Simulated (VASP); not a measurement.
# CaB6 (P1) in VASP: single point with PBE

Aim: the single point of CaB6 with PBE.

All numbers are computed with VASP 6.6.1; they aren't measurements. Logs are shortened: lines on timing, memory, paths and dates and some standing lists are left out, and cuts for length are marked.

## (1) The cell of the first run

The typed cell holds 14 atoms: a = 8.294 Å, b = 4.147 Å, c = 4.147 Å, α = 90.00°, β = 90.00°, γ = 90.00°.

## (2) Single point, PBE

INCAR reads:

```
SYSTEM = CaB6
PREC = Accurate
ENCUT = 520
EDIFF = 1E-6
ISMEAR = 0
SIGMA = 0.05
LREAL = .False.
LASPH = .True.
NELM = 60
ALGO = Normal
ISIF = 2
LWAVE = .False.
LCHARG = .False.
GGA = PE
NBANDS = 41
```

KPOINTS reads:

```
regular mesh
0
Gamma
  2 4 4
  0 0 0
```

POSCAR reads:

```
CaB6
1.0
    8.2940071454      0.0000000000      0.0000000000
    0.0000000000      4.1470035727      0.0000000000
    0.0000000000      0.0000000000      4.1470035727
Ca B
2 12
Direct
    0.0008303586     -0.0052693468      0.0340298718
    0.4871969519     -0.0065746266     -0.0352632925
    0.1159410624      0.5081960898      0.5269971346
    0.3964708424      0.5283537768      0.4828946889
    0.2474640984      0.5460950202      0.2313607845
    0.2564824171      0.5436264909      0.8202908294
    0.2592829934      0.2414967777      0.5004367524
    0.2519304557      0.8295201438      0.5065852882
    0.6005425258      0.5122517892      0.4452790955
    0.9117422818      0.4828635821      0.5242385163
    0.7485009226      0.4649118252      0.1913241660
    0.7504090473      0.4602424296      0.7850938498
    0.7512501365      0.1652499179      0.4952592791
    0.7543721497      0.7611037571      0.4948129328
```

Potentials or basis: VASP PAW PBE potentials, release 64 (Ca_sv, B).

Started as:

```
$ cat potpaw_PBE.64/Ca_sv/POTCAR potpaw_PBE.64/B/POTCAR > POTCAR
$ mpirun -np 1 vasp_std > vasp.out
```

OUTCAR:

```text
SYSTEM = CaB6
   PREC = Accurate
   ENCUT = 520
   EDIFF = 1E-6
   ISMEAR = 0
   LREAL = .False.
   LASPH = .True.
   NELM = 60
   ISIF = 2
   GGA = PE

 ion  position               nearest neighbor table
   1  0.001  0.995  0.034-
   2  0.487  0.993  0.965-
   3  0.116  0.508  0.527-   7 1.63   5 1.65   6 1.69  10 1.70   8 1.75
   4  0.396  0.528  0.483-   5 1.62   7 1.65   9 1.70   8 1.73   6 1.82
   5  0.247  0.546  0.231-   4 1.62   8 1.64   3 1.65   7 1.69   6 1.71
   6  0.256  0.544  0.820-   3 1.69   5 1.71   8 1.76   4 1.82   7 1.82
   7  0.259  0.241  0.500-   3 1.63   4 1.65   5 1.69   8 1.71   6 1.82
   8  0.252  0.830  0.507-   5 1.64   7 1.71   4 1.73   3 1.75   6 1.76
   9  0.601  0.512  0.445-  11 1.63  14 1.65   4 1.70  12 1.89  13 1.92
  10  0.912  0.483  0.524-   3 1.70  12 1.72  14 1.75  13 1.88  11 1.94
  11  0.749  0.465  0.191-   9 1.63  12 1.68  14 1.76  13 1.77  10 1.94
  12  0.750  0.460  0.785-  11 1.68  13 1.72  10 1.72  14 1.73   9 1.89
  13  0.751  0.165  0.495-  14 1.68  12 1.72  11 1.77  10 1.88   9 1.92
  14  0.754  0.761  0.495-   9 1.65  13 1.68  12 1.73  10 1.75  11 1.76

  LATTYP: Found a simple tetragonal cell.
 ALAT       =     4.1470035727
 C/A-ratio  =     2.0000000000

  Lattice vectors:

 A1 = (   0.0000000000,   4.1470035727,   0.0000000000)
 A2 = (   0.0000000000,   0.0000000000,   4.1470035727)
 A3 = (   8.2940071454,   0.0000000000,   0.0000000000)

Analysis of symmetry for initial positions (statically):
=====================================================================
 Subroutine PRICEL returns:
 Original cell was already a primitive cell.

 Routine SETGRP: Setting up the symmetry group for a
 simple tetragonal supercell.

 Subroutine GETGRP returns: Found  1 space group operations
 (whereof  1 operations were pure point group operations)
 out of a pool of 16 trial point group operations.

The static configuration has the point symmetry C_1 .

Analysis of symmetry for dynamics (positions and initial velocities):
=====================================================================
 Subroutine PRICEL returns:
 Original cell was already a primitive cell.

 Routine SETGRP: Setting up the symmetry group for a
 simple tetragonal supercell.

 Subroutine GETGRP returns: Found  1 space group operations
 (whereof  1 operations were pure point group operations)
 out of a pool of 16 trial point group operations.

The dynamic configuration has the point symmetry C_1 .

 Subroutine INISYM returns: Found  1 space group operations
 (whereof  1 operations are pure point group operations),
 and found     1 'primitive' translations

----------------------------------------------------------------------------------------

                                     Primitive cell

  volume of cell :     142.6373

  direct lattice vectors                    reciprocal lattice vectors
     8.294007145  0.000000000  0.000000000     0.120568982  0.000000000  0.000000000
     0.000000000  4.147003573  0.000000000     0.000000000  0.241137964  0.000000000
     0.000000000  0.000000000  4.147003573     0.000000000  0.000000000  0.241137964

  length of vectors
     8.294007145  4.147003573  4.147003573     0.120568982  0.241137964  0.241137964

  position of ions in fractional coordinates (direct lattice)
     0.000830359  0.994730653  0.034029872
     0.487196952  0.993425373  0.964736708
     0.115941062  0.508196090  0.526997135
     0.396470842  0.528353777  0.482894689
     0.247464098  0.546095020  0.231360784
     0.256482417  0.543626491  0.820290829
     0.259282993  0.241496778  0.500436752
     0.251930456  0.829520144  0.506585288
     0.600542526  0.512251789  0.445279095
     0.911742282  0.482863582  0.524238516
     0.748500923  0.464911825  0.191324166
     0.750409047  0.460242430  0.785093850
     0.751250136  0.165249918  0.495259279
     0.754372150  0.761103757  0.494812933

  ion indices of the primitive-cell ions
   primitive index   ion index
                 1           1
                 2           2
                 3           3
                 4           4
                 5           5
                 6           6
                 7           7
                 8           8
                 9           9
                10          10
                11          11
                12          12
                13          13
                14          14

----------------------------------------------------------------------------------------

 KPOINTS: regular mesh

Automatic generation of k-mesh.
 Grid dimensions read from file:
 generate k-points for:    2    4    4

 Generating k-lattice:

  Cartesian coordinates                     Fractional coordinates (reciprocal lattice)
     0.060284491  0.000000000  0.000000000     0.500000000  0.000000000  0.000000000
     0.000000000  0.060284491  0.000000000     0.000000000  0.250000000  0.000000000
     0.000000000  0.000000000  0.060284491     0.000000000  0.000000000  0.250000000

  Length of vectors
     0.060284491  0.060284491  0.060284491

  Shift w.r.t. Gamma in fractional coordinates (k-lattice)
     0.000000000  0.000000000  0.000000000

 Subroutine IBZKPT returns following result:
 ===========================================

 Found     20 irreducible k-points:

 Following reciprocal coordinates:
            Coordinates               Weight
  0.000000  0.000000  0.000000      1.000000
  0.500000  0.000000  0.000000      1.000000
  0.000000  0.250000  0.000000      2.000000
  0.000000  0.000000  0.250000      2.000000
  0.500000  0.250000  0.000000      2.000000
  0.500000  0.000000  0.250000      2.000000
[... 12 lines left out ...]
  0.000000  0.500000  0.500000      1.000000
  0.500000  0.500000  0.500000      1.000000
   k-points           NKPTS =     20   k-points in BZ     NKDIM =     20   number of bands    NBANDS=     41
   number of dos      NEDOS =    301   number of ions     NIONS =     14
   total plane-waves  NPLWV =  65536
   dimension x,y,z NGX =    64 NGY =   32 NGZ =   32
   dimension x,y,z NGXF=   128 NGYF=   64 NGZF=   64
   ions per type =               2  12
   NGX,Y,Z   is equivalent  to a cutoff of  12.83, 12.83, 12.83 a.u.
   NGXF,Y,Z  is equivalent  to a cutoff of  25.66, 25.66, 25.66 a.u.
 SYSTEM =  CaB6
   PREC   = accura    normal or accurate (medium, high low for compatibility)
   ISTART =      0    job   : 0-new  1-cont  2-samecut
   ICHARG =      2    charge: 1-file 2-atom 10-const
   ISPIN  =      1    spin polarized calculation?
   LNONCOLLINEAR =      F non collinear calculations
   LSORBIT =      F    spin-orbit coupling
   LASPH  =      T    aspherical Exc in radial PAW
   ENCUT  =  520.0 eV  38.22 Ry    6.18 a.u.  15.42  7.71  7.71*2*pi/ulx,y,z
   NELM   =     60;   NELMIN=  2; NELMDL= -5     # of ELM steps
   EDIFF  = 0.1E-05   stopping-criterion for ELM
   LREAL  =      F    real-space projection
   EDIFFG = 0.1E-04   stopping-criterion for IOM
   NSW    =      0    number of steps for IOM
   IBRION =     -1    ionic relax: 0-MD 1-quasi-New 2-CG
   NFREE  =      0    steps in history (QN), initial steepest desc. (CG)
   ISIF   =      2    stress and relaxation
   ISYM   =      2    0-nonsym 1-usesym 2-fastsym
   POTIM  = 0.5000    time-step for ionic-motion
   TEBEG  =    0.0;   TEEND  =   0.0 temperature during run
   PSTRESS=    0.0 pullay stress
   NELECT =      56.0000    total number of electrons
   NUPDOWN=      -1.0000    fix difference up-down
   EMIN   =  10.00;   EMAX   =-10.00  energy-range for DOS
   EFERMI =   0.00;   METHOD = LEGACY
   ISMEAR =     0;   SIGMA  =   0.05  broadening in eV -4-tet -1-fermi 0-gaus
   EFERMI_NEDOS =   21; number of points for ismear=-14 and -15
   IALGO  =     38    algorithm
   IMIX   =      4    mixing-type and parameters
     AMIX     =   0.40;   BMIX     =  1.00
     AMIX_MAG =   1.60;   BMIX_MAG =  1.00
  volume/ion in A,a.u.               =      10.19        68.75
  Fermi-wavevector in a.u.,A,eV,Ry     =   1.198744  2.265298 19.551396  1.436987
  Thomas-Fermi vector in A             =   2.334625
   LORBIT       =      0    0 simple, 1 ext, 2 COOP (PROOUT), +10 PAW based schemes
   GGA     = PE    functional components
   LHFCALC =     F    Hartree Fock is set to
   AEXX    =    0.0000 exact exchange contribution
   IVDW    =     0    specifies the selected vdW correction
   LEPSILON=     F    determine dielectric tensor
   LRPA    =     F    only Hartree local field effects (RPA)
 non-spin polarized calculation
 Gauss-broadening in eV      SIGMA  =   0.05
  energy-cutoff  :      520.00
  volume of cell :      142.64
 maximum number of plane-waves:      3872
 NGX is ok and might be reduce to    64

 number of electron      55.9999999 magnetization

 Free energy of the ion-electron system (eV)
  ---------------------------------------------------
  ext. energy  EPLUGINS =         0.00000000
  ---------------------------------------------------
  free energy    TOTEN  =       -88.65033133 eV

  energy without entropy =      -88.64815109  energy(sigma->0) =      -88.64924121

 E-fermi :   4.7115     XC(G=0): -10.5537

 val. band max:        4.7008002229   @ k =   0.0000   0.5000   0.0000
 cond. band min:       4.7216464334   @ k =   0.5000   0.0000   0.0000
 fundamental gap:      0.0208462105
 Fermi energy:         4.7115426949

 k-point     1 :       0.0000    0.0000    0.0000
  band No.  band energies     occupation
      1     -36.4712      2.00000
      2     -36.4046      2.00000
      3     -17.5102      2.00000
      4     -17.4572      2.00000
      5     -17.4568      2.00000
      6     -17.4262      2.00000
[... 32 lines left out ...]
     39       9.3568      0.00000
[... 816 lines left out ...]
     39       9.7070      0.00000
     40       9.8602      0.00000
 [bands above 40 left out]

------------------------ aborting loop because EDIFF is reached ----------------------------------------

  FORCE on cell =-STRESS in cart. coord.  units (eV):
  Direction    XX          YY          ZZ          XY          YZ          ZX
  --------------------------------------------------------------------------------------
  -------------------------------------------------------------------------------------
  Total        4.1360764      1.9963133      2.4503662      0.8957705      1.0094988     -1.7821956
  in kB       46.4585777     22.4236368     27.5237970     10.0617632     11.3392198    -20.0185552
  external PRESSURE =      32.1353372 kB  Pullay stress =       0.0000000 kB

 VOLUME and BASIS-vectors are now :
 -----------------------------------------------------------------------------
  energy-cutoff  :      520.00
  volume of cell :      142.64
      direct lattice vectors                 reciprocal lattice vectors
     8.294007145  0.000000000  0.000000000     0.120568982  0.000000000  0.000000000
     0.000000000  4.147003573  0.000000000     0.000000000  0.241137964  0.000000000
     0.000000000  0.000000000  4.147003573     0.000000000  0.000000000  0.241137964

 POSITION                                       TOTAL-FORCE (eV/Angst)
 -----------------------------------------------------------------------------------
      0.00689      4.12515      0.14112        -0.265403      0.010037     -0.123293
      4.04082      4.11974      4.00077         0.622458      0.268601      0.145475
      0.96162      2.10749      2.18546        -3.441007      0.739661      0.354551
      3.28833      2.19109      2.00257         2.862802      0.219317      1.331798
      2.05247      2.26466      0.95945        -0.093736     -0.566845     -3.529678
      2.12727      2.25442      3.40175         0.166919     -0.362649     -0.434499
      2.15049      1.00149      2.07531         0.043928     -2.099500      0.907725
      2.08951      3.44002      2.10081         0.188850      1.219109      0.876409
      4.98090      2.12431      1.84657        -0.662234     -1.323619      2.256932
      7.56200      2.00244      2.17402        -1.459757     -0.097834     -1.218407
      6.20807      1.92799      0.79342         1.432218     -0.273389     -0.886142
      6.22390      1.90863      3.25579        -0.369541      0.138882      0.554668
      6.23087      0.68529      2.05384         0.188564      0.698356     -0.203121
      6.25677      3.15630      2.05199         0.785940      1.429873     -0.032418
 -----------------------------------------------------------------------------------
    total drift:                               -0.000189      0.000119     -0.000004

  FREE ENERGIE OF THE ION-ELECTRON SYSTEM (eV)
  ---------------------------------------------------
  free  energy   TOTEN  =       -88.6503313252 eV

  energy  without entropy=      -88.6481510926  energy(sigma->0) =      -88.64924121
```

Run time: 2.1 min. Hardware: 1 thread of Intel Xeon 8481C, shared host; peak memory 0.29 GiB.

Results:

```
Free energy            : -88.6503 eV
Pressure               : 3.2 GPa
Largest force          : 3.576 eV/Å
Band gap on the k mesh : zero (bands 28 and 29 overlap by 0.02 eV)
```

Forces in eV/Å, atoms in the order of the input:
```
Ca  -0.265  0.010 -0.123
Ca   0.622  0.269  0.145
B   -3.441  0.740  0.355
B    2.863  0.219  1.332
B   -0.094 -0.567 -3.530
B    0.167 -0.363 -0.434
B    0.044 -2.099  0.908
B    0.189  1.219  0.876
B   -0.662 -1.324  2.257
B   -1.460 -0.098 -1.218
B    1.432 -0.273 -0.886
B   -0.370  0.139  0.555
B    0.189  0.698 -0.203
B    0.786  1.430 -0.032
```

Levels at points of the mesh, in eV from the Fermi level:
| k point | band 24 | band 25 | band 26 | band 27 | band 28 | band 29 | band 30 | band 31 | band 32 | band 33 |
| --- | --- | --- | --- | --- | --- | --- | --- | --- | --- | --- |
| (0.00, 0.00, 0.00) | -1.83 | -0.75 | -0.64 | -0.55 | -0.06 | 0.13 | 2.46 | 2.66 | 2.76 | 3.13 |
| (0.50, 0.00, 0.00) | -1.86 | -1.52 | -1.39 | -0.66 | 0.01 | 0.69 | 0.94 | 3.02 | 3.18 | 3.41 |
| (0.00, 0.50, 0.00) | -2.25 | -1.94 | -1.53 | -1.33 | -0.19 | -0.01 | 2.26 | 2.75 | 2.97 | 3.70 |
| (0.00, 0.00, 0.50) | -2.28 | -1.94 | -1.71 | -1.14 | -0.16 | 0.06 | 2.73 | 2.84 | 3.09 | 3.17 |
| (0.50, 0.50, 0.00) | -2.40 | -1.92 | -1.82 | -1.37 | -1.30 | 1.10 | 1.50 | 2.75 | 2.92 | 4.11 |
| (0.50, 0.00, 0.50) | -2.57 | -1.91 | -1.88 | -1.29 | -1.18 | 1.18 | 1.50 | 2.89 | 2.98 | 4.09 |
| (0.00, 0.50, 0.50) | -1.73 | -1.69 | -1.40 | -0.94 | -0.70 | 2.75 | 2.94 | 3.99 | 4.21 | 4.33 |
| (0.50, 0.50, 0.50) | -2.68 | -1.63 | -1.58 | -0.92 | -0.74 | 3.83 | 3.89 | 4.10 | 4.21 | 4.32 |

Caveat: the k points lie up to 0.38 Å⁻¹ apart; the atoms stand as in a frame of molecular dynamics; forces of over 1 eV/Å act on the atoms, so gaps and moduli don't describe the material at rest.

The gap in the log of VASP goes by the Fermi energy; the results here count the filled bands.